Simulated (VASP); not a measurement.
# NdZrS2 (R3m) in VASP: relaxation of cell and atoms with PBE

Aim: the relaxation of cell and atoms of NdZrS2 with PBE.

Program: VASP 6.6.1. These are calculated values, not measurements. Logs are shortened: lines on timing, memory, paths and dates and some standing lists are left out, and cuts for length are marked.

### Step 1. The cell of the first run

The structure is trigonal, space group R3m (No. 160). The conventional cell has a = 4.599 Å, b = 4.599 Å, c = 18.467 Å, α = 90.00°, β = 90.00°, γ = 120.00°. Nd (site symmetry 3m) has 1 Zr at 2.99 Å and 6 S at 3.15 to 3.87 Å within 3.9 Å. Zr (site symmetry 3m) has 6 S at 2.68 to 2.95 Å and 1 Nd at 2.99 Å within 3.5 Å. S (site symmetry 3m) has 3 Zr at 2.95 Å and 3 S at 3.12 Å and 3 Nd at 3.15 Å within 3.9 Å. S (site symmetry 3m) has 3 Zr at 2.68 Å and 3 S at 3.12 Å within 3.5 Å.

The cell was generated, and may not be a known phase.

### Step 2. Relaxation of cell and atoms, PBE

INCAR reads:

```
SYSTEM = NdZrS2
  PREC = Accurate
  ENCUT = 500
  EDIFF = 1E-7
  ISMEAR = 0
  SIGMA = 0.2
  LREAL = .FALSE.
  LASPH = .TRUE.
  NELM = 200
  ALGO = Normal
  ISIF = 3
  LWAVE = .FALSE.
  LCHARG = .FALSE.
  GGA = PE
  IBRION = 2
  NSW = 36
  EDIFFG = -0.08
  GGA_COMPAT = .FALSE.
  NELMIN = 4
  LMAXMIX = 6
```

KPOINTS reads:

```
regular mesh
0
G
  5 5 5
  0 0 0
```

POSCAR reads:

```
NdZrS2
1.0
    2.2994401300      1.3275823800      6.1557779800
   -2.2994401300      1.3275823800      6.1557779800
    0.0000000000     -2.6551647600      6.1557779800
Nd Zr S
1 1 2
Direct
    0.3273029900      0.3273029900      0.3273029900
    0.1655479500      0.1655479500      0.1655479500
    0.5684486200      0.5684486200      0.5684486200
    0.8133558600      0.8133558600      0.8133558600
```

Potentials or basis: VASP PAW PBE potentials, release 64 (Nd_3, Zr_sv, S), 4f in core.

The run is started by

```bash
$ cat potpaw_PBE.64/Nd_3/POTCAR potpaw_PBE.64/Zr_sv/POTCAR potpaw_PBE.64/S/POTCAR > POTCAR
$ mpirun -np 1 vasp_std > vasp.out
```

OUTCAR:

```text
SYSTEM = NdZrS2
   PREC = Accurate
   ENCUT = 500
   EDIFF = 1E-7
   ISMEAR = 0
   LREAL = .FALSE.
   LASPH = .TRUE.
   NELM = 200
   ISIF = 3
   GGA = PE
   IBRION = 2
   NSW = 36
   EDIFFG = -0.08
   NELMIN = 4

 ion  position               nearest neighbor table
   1  0.327  0.327  0.327-   2 2.99   3 3.15   3 3.15   3 3.15
   2  0.166  0.166  0.166-   4 2.68   4 2.68   4 2.68   3 2.95   3 2.95   3 2.95   1 2.99
   3  0.568  0.568  0.568-   2 2.95   2 2.95   2 2.95   1 3.15   1 3.15   1 3.15
   4  0.813  0.813  0.813-   2 2.68   2 2.68   2 2.68

  LATTYP: Found a trigonal (rhomboedric) cell.
 ALAT       =     6.7039915294
 COS(alpha) =     0.7647079272

  Lattice vectors:

 A1 = (   2.2994401300,   1.3275823800,   6.1557779800)
 A2 = (  -2.2994401300,   1.3275823800,   6.1557779800)
 A3 = (   0.0000000000,  -2.6551647600,   6.1557779800)

Analysis of symmetry for initial positions (statically):
=====================================================================
 Subroutine PRICEL returns:
 Original cell was already a primitive cell.

 Routine SETGRP: Setting up the symmetry group for a
 trigonal (rhombohedral) supercell.

 Subroutine GETGRP returns: Found  6 space group operations
 (whereof  6 operations were pure point group operations)
 out of a pool of 12 trial point group operations.

The static configuration has the point symmetry C_3v.

Analysis of symmetry for dynamics (positions and initial velocities):
=====================================================================
 Subroutine PRICEL returns:
 Original cell was already a primitive cell.

 Routine SETGRP: Setting up the symmetry group for a
 trigonal (rhombohedral) supercell.

 Subroutine GETGRP returns: Found  6 space group operations
 (whereof  6 operations were pure point group operations)
 out of a pool of 12 trial point group operations.

The dynamic configuration has the point symmetry C_3v.

 Subroutine INISYM returns: Found  6 space group operations
 (whereof  6 operations are pure point group operations),
 and found     1 'primitive' translations

----------------------------------------------------------------------------------------

                                     Primitive cell

  volume of cell :     112.7503

  direct lattice vectors                    reciprocal lattice vectors
     2.299440130  1.327582380  6.155777980     0.217444235  0.125541487  0.054149668
    -2.299440130  1.327582380  6.155777980    -0.217444235  0.125541487  0.054149668
     0.000000000 -2.655164760  6.155777980     0.000000000 -0.251082975  0.054149668

  length of vectors
     6.703991529  6.703991529  6.703991531     0.256855693  0.256855693  0.256855693

  position of ions in fractional coordinates (direct lattice)
     0.327302990  0.327302990  0.327302990
     0.165547950  0.165547950  0.165547950
     0.568448620  0.568448620  0.568448620
     0.813355860  0.813355860  0.813355860

  ion indices of the primitive-cell ions
   primitive index   ion index
                 1           1
                 2           2
                 3           3
                 4           4

----------------------------------------------------------------------------------------

 KPOINTS: regular mesh

Automatic generation of k-mesh.
 Grid dimensions read from file:
 generate k-points for:    5    5    5

 Generating k-lattice:

  Cartesian coordinates                     Fractional coordinates (reciprocal lattice)
     0.043488847  0.025108297  0.010829934     0.200000000  0.000000000  0.000000000
    -0.043488847  0.025108297  0.010829934     0.000000000  0.200000000  0.000000000
     0.000000000 -0.050216595  0.010829934     0.000000000  0.000000000  0.200000000

  Length of vectors
     0.051371139  0.051371139  0.051371139

  Shift w.r.t. Gamma in fractional coordinates (k-lattice)
     0.000000000  0.000000000  0.000000000

 Subroutine IBZKPT returns following result:
 ===========================================

 Found     19 irreducible k-points:

 Following reciprocal coordinates:
            Coordinates               Weight
  0.000000  0.000000  0.000000      1.000000
  0.200000 -0.000000 -0.000000      6.000000
  0.400000  0.000000 -0.000000      6.000000
  0.200000  0.200000  0.000000      6.000000
  0.400000  0.200000  0.000000     12.000000
 -0.400000  0.200000  0.000000     12.000000
[... 11 lines left out ...]
  0.400000  0.400000  0.400000      2.000000
 -0.400000  0.400000  0.400000      6.000000
   k-points           NKPTS =     19   k-points in BZ     NKDIM =     19   number of bands    NBANDS=     21
   number of dos      NEDOS =    301   number of ions     NIONS =      4
   total plane-waves  NPLWV = 125000
   dimension x,y,z NGX =    50 NGY =   50 NGZ =   50
   dimension x,y,z NGXF=   100 NGYF=  100 NGZF=  100
   ions per type =               1   1   2
   NGX,Y,Z   is equivalent  to a cutoff of  12.40, 12.40, 12.40 a.u.
   NGXF,Y,Z  is equivalent  to a cutoff of  24.80, 24.80, 24.80 a.u.
 SYSTEM =  NdZrS2
   PREC   = accura    normal or accurate (medium, high low for compatibility)
   ISTART =      0    job   : 0-new  1-cont  2-samecut
   ICHARG =      2    charge: 1-file 2-atom 10-const
   ISPIN  =      1    spin polarized calculation?
   LNONCOLLINEAR =      F non collinear calculations
   LSORBIT =      F    spin-orbit coupling
   LASPH  =      T    aspherical Exc in radial PAW
   ENCUT  =  500.0 eV  36.75 Ry    6.06 a.u.  12.22 12.22 12.22*2*pi/ulx,y,z
   NELM   =    200;   NELMIN=  4; NELMDL= -5     # of ELM steps
   EDIFF  = 0.1E-06   stopping-criterion for ELM
   LREAL  =      F    real-space projection
   EDIFFG = -.8E-01   stopping-criterion for IOM
   NSW    =     36    number of steps for IOM
   IBRION =      2    ionic relax: 0-MD 1-quasi-New 2-CG
   NFREE  =      1    steps in history (QN), initial steepest desc. (CG)
   ISIF   =      3    stress and relaxation
   ISYM   =      2    0-nonsym 1-usesym 2-fastsym
   POTIM  = 0.5000    time-step for ionic-motion
   TEBEG  =    0.0;   TEEND  =   0.0 temperature during run
   PSTRESS=    0.0 pullay stress
   NELECT =      35.0000    total number of electrons
   NUPDOWN=      -1.0000    fix difference up-down
   EMIN   =  10.00;   EMAX   =-10.00  energy-range for DOS
   EFERMI =   0.00;   METHOD = LEGACY
   ISMEAR =     0;   SIGMA  =   0.20  broadening in eV -4-tet -1-fermi 0-gaus
   EFERMI_NEDOS =   21; number of points for ismear=-14 and -15
   IALGO  =     38    algorithm
   IMIX   =      4    mixing-type and parameters
     AMIX     =   0.40;   BMIX     =  1.00
     AMIX_MAG =   1.60;   BMIX_MAG =  1.00
  volume/ion in A,a.u.               =      28.19       190.22
  Fermi-wavevector in a.u.,A,eV,Ry     =   1.108472  2.094709 16.717631  1.228711
  Thomas-Fermi vector in A             =   2.245000
   LORBIT       =      0    0 simple, 1 ext, 2 COOP (PROOUT), +10 PAW based schemes
   GGA     = PE    functional components
   LHFCALC =     F    Hartree Fock is set to
   AEXX    =    0.0000 exact exchange contribution
   IVDW    =     0    specifies the selected vdW correction
   LEPSILON=     F    determine dielectric tensor
   LRPA    =     F    only Hartree local field effects (RPA)
 conjugate gradient relaxation of ions
 non-spin polarized calculation
 Gauss-broadening in eV      SIGMA  =   0.20
  energy-cutoff  :      500.00
  volume of cell :      112.75
 maximum number of plane-waves:      2899
 NGX is ok and might be reduce to    50
   NGX = 25   NGY = 25   NGZ = 25

--------------------------------------- Ionic step        1  -------------------------------------------

 number of electron      35.0000000 magnetization

 Free energy of the ion-electron system (eV)
  ---------------------------------------------------
  ext. energy  EPLUGINS =         0.00000000
  ---------------------------------------------------
  free energy    TOTEN  =       -24.89393561 eV

  energy without entropy =      -24.80039231  energy(sigma->0) =      -24.84716396

 E-fermi :   4.9402     XC(G=0):  -9.3035

 val. band max:        4.9273213075   @ k =   0.2000   0.2000   0.2000
 cond. band min:       4.9662756148   @ k =   0.4000   0.2000   0.2000
 fundamental gap:      0.0389543072
 Fermi energy:         4.9402078676

 k-point     1 :       0.0000    0.0000    0.0000
  band No.  band energies     occupation
      1     -44.8035      2.00000
      2     -34.1808      2.00000
      3     -22.8754      2.00000
      4     -22.8754      2.00000
      5     -22.7280      2.00000
      6     -15.2239      2.00000
[... 552 lines left out ...]
  FREE ENERGIE OF THE ION-ELECTRON SYSTEM (eV)
  ---------------------------------------------------
  free  energy   TOTEN  =       -25.8589787063 eV

  energy  without entropy=      -25.7930473801  energy(sigma->0) =      -25.82601304

[... ionic steps 4 to 15 ...]

--------------------------------------- Ionic step       16  -------------------------------------------

 number of electron      35.0000000 magnetization

------------------------ aborting loop because EDIFF is reached ----------------------------------------

  FORCE on cell =-STRESS in cart. coord.  units (eV):
  Direction    XX          YY          ZZ          XY          YZ          ZX
  --------------------------------------------------------------------------------------
  -------------------------------------------------------------------------------------
  Total        0.0439544      0.0439544     -0.0857943      0.0000000      0.0000000      0.0000000
  in kB        0.8451559      0.8451559     -1.6496527      0.0000000      0.0000000      0.0000000
  external PRESSURE =       0.0135530 kB  Pullay stress =       0.0000000 kB
[... 61 lines left out ...]
  energy  without entropy=      -28.1647288766  energy(sigma->0) =      -28.18734885

--------------------------------------- Ionic step       18  -------------------------------------------

 number of electron      35.0000000 magnetization

 Free energy of the ion-electron system (eV)
  ---------------------------------------------------
  ext. energy  EPLUGINS =         0.00000000
  ---------------------------------------------------
  free energy    TOTEN  =       -28.21087726 eV

  energy without entropy =      -28.16603186  energy(sigma->0) =      -28.18845456

 E-fermi :   7.9900     XC(G=0): -10.7578

 val. band max:        7.9372760037   @ k =   0.2000   0.2000   0.0000
 cond. band min:       8.0043539551   @ k =  -0.4000   0.4000   0.4000
 fundamental gap:      0.0670779514
 Fermi energy:         7.9899807358

 k-point     1 :       0.0000    0.0000    0.0000
  band No.  band energies     occupation
      1     -41.9648      2.00000
      2     -30.3840      2.00000
      3     -20.0116      2.00000
      4     -19.9894      2.00000
      5     -19.9894      2.00000
      6     -11.9313      2.00000
[... 476 lines left out ...]
  FREE ENERGIE OF THE ION-ELECTRON SYSTEM (eV)
  ---------------------------------------------------
  free  energy   TOTEN  =       -28.2108772584 eV

  energy  without entropy=      -28.1660318571  energy(sigma->0) =      -28.18845456

 reached required accuracy - stopping structural energy minimisation
```

It took 15 min on 1 thread of Intel Xeon 6975P-C (Granite Rapids), shared host; peak memory 0.44 GiB.

Results:

```
Free energy                           : -28.2109 eV
Relaxed volume                        : 20.80 Å³/atom
Relaxed cell                          : a = 7.136 Å, b = 7.136 Å, c = 7.136 Å, α = 30.55°, β = 30.55°, γ = 30.55°
Space group after relaxing (to 0.1 Å) : R3m (No. 160)
Energy gained by relaxing             : 829.2 meV/atom
Ionic steps                           : 18
Pressure after relaxing               : 0.1 GPa
Largest force after relaxing          : 0.066 eV/Å
Band gap on the k mesh                : zero (an odd number of electrons rules out a gap without spin polarisation)
```

Forces on the atoms (eV/Å):
```
Nd   0.000  0.000 -0.004
Zr   0.000  0.000  0.015
S    0.000  0.000  0.055
S    0.000  0.000 -0.066
```

The path:
| step | energy change (eV) | largest force (eV/Å) | pressure (GPa) | volume (Å³) |
| --- | --- | --- | --- | --- |
| 1 | 0.0000 | 1.4728 | -8.21 | 112.75 |
| 2 | -0.9418 | 2.4884 | 5.90 | 90.54 |
| 3 | -0.9650 | 2.2786 | 3.42 | 92.80 |
| 4 | -1.5163 | 2.2011 | 2.03 | 92.12 |
| 5 | -1.8771 | 2.3373 | 2.13 | 90.97 |
| 6 | -2.3522 | 1.0390 | -5.85 | 95.46 |
| 7 | -2.3593 | 0.9431 | -6.55 | 96.02 |
| 8 | -2.6835 | 1.1869 | -3.60 | 90.25 |
| 9 | -2.7202 | 1.2388 | -1.47 | 87.63 |
| 10 | -2.9649 | 1.0646 | 1.39 | 84.11 |
| 11 | -3.0481 | 1.1848 | 4.73 | 81.04 |
| 12 | -3.2535 | 0.7164 | -0.74 | 84.32 |
| 13 | -3.2683 | 0.5886 | -2.34 | 85.52 |
| 14 | -3.3095 | 0.3057 | -0.12 | 83.48 |
| 15 | -3.3111 | 0.2681 | 0.46 | 83.00 |
| 16 | -3.3153 | 0.1379 | 0.00 | 83.33 |
| 17 | -3.3160 | 0.0921 | -0.28 | 83.54 |
| 18 | -3.3169 | 0.0663 | 0.09 | 83.22 |

Final structure:
```yaml
crystal:
  lattice:
    - [1.87986, 1.08533, 6.79801]
    - [-1.87986, 1.08533, 6.79801]
    - [0.00000, -2.17067, 6.79801]
  atoms:
    - { symbol: Nd, position: [0.34832, 0.34832, 0.34832] }
    - { symbol: Zr, position: [0.17291, 0.17291, 0.17291] }
    - { symbol: S, position: [0.58427, 0.58427, 0.58427] }
    - { symbol: S, position: [0.76915, 0.76915, 0.76915] }
```

Caveat: the volume moved by over 15 % at a fixed basis, so the end points are rough; spin-orbit coupling is left out, which moves the levels of the heavy elements; the 4f electrons are frozen in the core, so they carry no moment and show no levels; an odd number of electrons without spin polarisation forces a metal; a magnetic or distorted state may lie lower; the run has no spin polarisation; the relaxation stopped at a loose force limit of 0.08 eV/Å, so its end isn't a converged minimum.

The gap in the log of VASP goes by the Fermi energy; the results here count the filled bands.